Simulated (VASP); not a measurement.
**Al2O3: single point with PBE**

Crystal: Al2O3.

```
CELL_PARAMETERS angstrom
4.90066 0.00000 0.00000
0.00000 10.09168 0.00000
0.00000 0.00000 3.26777
ATOMIC_POSITIONS crystal
Al 0.43174 0.32956 0.50000
Al 0.56826 0.67044 0.50000
Al 0.93174 0.17044 0.00000
Al 0.06826 0.82956 0.00000
O 0.75455 0.22696 0.50000
O 0.00000 0.00000 0.00000
O 0.74545 0.72696 0.00000
O 0.25455 0.27304 0.00000
O 0.24545 0.77304 0.50000
O 0.50000 0.50000 0.50000
```

This cell differs from its parent crystal: strain +0.040 along x and y, +0.080 along z.

```json
{
  "Program": "VASP 6.6.1",
  "Task": "single point",
  "Functional": "PBE",
  "Potentials or basis": "VASP PAW PBE potentials, release 64 (Al, O)",
  "Cutoff": "520 eV",
  "k mesh": "6 × 4 × 8",
  "Occupations": "gaussian, width 0.05 eV",
  "Spin": "no spin polarisation"
}
```

| Item | Value |
| --- | --- |
| Pressure | -16.1 GPa |
| Largest force | 0.303 eV/Å |
| Band gap on the k mesh | 2.59 eV |

Forces on the atoms (eV/Å):
```
Al   0.134  0.270  0.000
Al  -0.134 -0.270  0.000
Al   0.134 -0.270  0.000
Al  -0.134  0.270  0.000
O    0.247 -0.174  0.000
O    0.000  0.000  0.000
O   -0.247 -0.174  0.000
O    0.247  0.174  0.000
O   -0.247  0.174  0.000
O    0.000  0.000  0.000
```

Stress tensor (GPa, compression positive):
```
-12.19   0.00   0.00
  0.00 -16.38   0.00
  0.00   0.00 -19.74
```

Levels at points of the mesh, in eV from the valence-band top:
```tsv
k point	band 20	band 21	band 22	band 23	band 24	band 25	band 26	band 27	band 28	band 29
(0.00, 0.00, 0.00)	-1.26	-0.90	-0.28	-0.06	0.00	2.59	3.90	5.47	5.97	6.15
(0.50, 0.00, 0.00)	-1.96	-0.67	-0.67	-0.03	-0.03	4.88	4.88	5.46	5.46	7.06
(0.00, 0.50, 0.00)	-1.45	-0.54	-0.54	-0.03	-0.03	3.19	3.19	5.73	5.73	6.90
(0.50, 0.50, 0.00)	-2.17	-0.61	-0.61	-0.03	-0.03	4.79	4.79	5.50	5.50	7.39
(0.00, 0.00, 0.50)	-1.89	-1.00	-1.00	-0.49	-0.49	6.71	6.71	7.14	7.14	7.25
(0.50, 0.00, 0.50)	-1.68	-1.11	-1.11	-0.47	-0.47	6.36	6.36	7.59	7.59	7.80
(0.00, 0.50, 0.50)	-1.87	-1.12	-1.12	-0.39	-0.39	6.66	6.66	7.12	7.12	7.30
(0.50, 0.50, 0.50)	-1.62	-1.07	-1.07	-0.54	-0.54	6.73	6.73	7.09	7.09	7.81
```

Run time: 3.4 min on 1 thread of Intel(R) Xeon(R) Platinum 8259CL CPU @ 2.50GHz (Skylake/Cascade Lake) (shared host), peak memory 0.4 GiB.

Caveat: the cell differs from its parent crystal (strain +0.040 along x and y, +0.080 along z); the stress differs along the axes, from -20 to -12 GPa. A k mesh can miss the band edges.
